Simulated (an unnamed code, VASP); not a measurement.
**Two plane-wave programs on InSe**

```
In Se
1.0
     2.00000    1.15470    8.44000
    -2.00000    1.15470    8.44000
     0.00000   -2.30940    8.44000
In Se
2 2
Cartesian
  0.0000 0.0000 22.4994
  0.0000 0.0000 0.0000
  0.0000 0.0000 4.3525
  0.0000 0.0000 9.7102
```

Alike in both runs: task relaxation of cell and atoms; functional PBE; k mesh 8 × 8 × 8; occupations fermi-dirac, width 0.05 eV; no spin polarisation.

```csv
,VASP,unnamed code
version,VASP 6.6.1,unnamed code
potentials or method,"VASP PAW PBE potentials, release 64 (In_d, Se)",unnamed-code PAW
plane-wave cutoff (eV),500,420
valence electrons in the cell,38,58
```

The unnamed code gave:

- gap on the k mesh at the Fermi level, each at its own relaxed structure (eV): 0.74
- relaxed volume (Å³/atom): 33.45
- relaxed length of the cell vector where the two differ most in proportion (Å): 9.545

Q: What did VASP give for the same quantities?

A: gap on the k mesh at the Fermi level, each at its own relaxed structure (eV): 0.68; relaxed volume (Å³/atom): 33.25; relaxed length of the cell vector where the two differ most in proportion (Å): 9.481.

VASP's potentials hold 38 valence electrons a cell and the unnamed code's 58, so a difference there can come from the potentials and not from the codes.

Noted on the unnamed code's run: the plane-wave basis is chosen anew once the cell has moved, so the energies of steps on either side of that aren't comparable.

Time and hardware:

|  | VASP | unnamed code |
| --- | --- | --- |
| wall time | not given | 186 s |
| run on | 8 cores (one MPI rank each) | 2 threads |
| processor | Intel Xeon Platinum 8488C (Sapphire Rapids) | AMD EPYC 7R43 (Zen 3) |
| launch command | `mpirun -np 8 vasp_std > vasp.out` | `dft run input.yaml --threads 2 --pin off --max-ram 5632MiB --backend cpu --events-out ev --progress --plain --runs-dir out` |

Each time is that of a single run on a host shared with other jobs, which can slow it. The unnamed code's time covers its whole relaxation, of 8 steps. The unnamed code was a development build. These times show the scale of the cost.
